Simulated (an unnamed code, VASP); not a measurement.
SiC in VASP and in the unnamed code

File INCAR:

```
SYSTEM = SiC
  PREC = Accurate
  ENCUT = 520
  EDIFF = 1E-6
  ISMEAR = 0
  SIGMA = 0.05
  LREAL = .FALSE.
  LASPH = .TRUE.
  NELM = 120
  ALGO = Normal
  ISIF = 2
  LWAVE = .FALSE.
  LCHARG = .FALSE.
  LDIPOL = .TRUE.
  IDIPOL = 3
  DIPOL = 0.5 0.5 0.446
  GGA = PE
  IVDW = 12
  NBANDS = 11
  GGA_COMPAT = .FALSE.
  NELMDL = -8
```

KPOINTS

```
Automatic mesh
0
G
  9 9 1
  0 0 0
```

The input POSCAR:

```
SiC
1.0
    3.1485984019      0.0000000000      0.0000000000
   -1.5742992010      2.7267662024      0.0000000000
    0.0000000000      0.0000000000     17.5000000000
C Si
1 1
Direct
    0.3333333333      0.6666666667      0.4457142857
    0.6666666667      0.3333333333      0.4457142857
```

Input for the unnamed code:

```yaml
crystal:
  lattice:
    - [3.1485984019, 0.0, 0.0]
    - [-1.574299201, 2.7267662024, 0.0]
    - [0.0, 0.0, 17.5]
  atoms:
    - { symbol: C, position: [0.3333333333, 0.6666666667, 0.4457142857] }
    - { symbol: Si, position: [0.6666666667, 0.3333333333, 0.4457142857] }
basis:
  ecutwfc: 420
kpoints:
  mp_grid: { grid: [9, 9, 1] }
hamiltonian:
  xc: pbe
  dispersion: d3bj
scf:
  occupations: { method: gaussian, width: 0.05 }
output:
  forces: true
  eigenvalues: true
efield:
  axis: 3
  dipole_correction: true
  ramp_width: 0.04
```

Alike in both runs: task single point; functional PBE; dispersion D3(BJ); k mesh 9 × 9 × 1; occupations gaussian, width 0.05 eV; no spin polarisation.

|  | VASP | unnamed code |
| --- | --- | --- |
| version | VASP 6.6.1 | unnamed code |
| potentials or method | VASP PAW PBE potentials, release 64 (C, Si), cutoff 520 eV | scalar-relativistic, plane waves, PAW |
| valence electrons in the cell | 8 | 8 |

VASP gave:

| Property | Result |
| --- | --- |
| gap on the k mesh at the Fermi level (eV) | 2.39 |
| least direct gap on the mesh (eV) | 2.39 |

Problem. What did the unnamed code give for the same quantities?

Solution. gap on the k mesh at the Fermi level (eV): 2.40; least direct gap on the mesh (eV): 2.40.

How long it took:

|  | VASP | unnamed code |
| --- | --- | --- |
| wall time | not given | 3.5 s |
| run on | 1 core | 1 thread |
| processor | Intel Xeon 8259CL | Arm Neoverse V1 |
| launch command | `mpirun -np 1 vasp_std > vasp.out` | `dft run input.yaml --threads 1 --pin off --max-ram 3072MiB --backend cpu --events-out ev --progress --plain --runs-dir out` |

Each time is that of a single run on a shared host, so it is rough. A run may also have computed things that aren't shown. The unnamed code was a development build. These times show the scale of the cost.
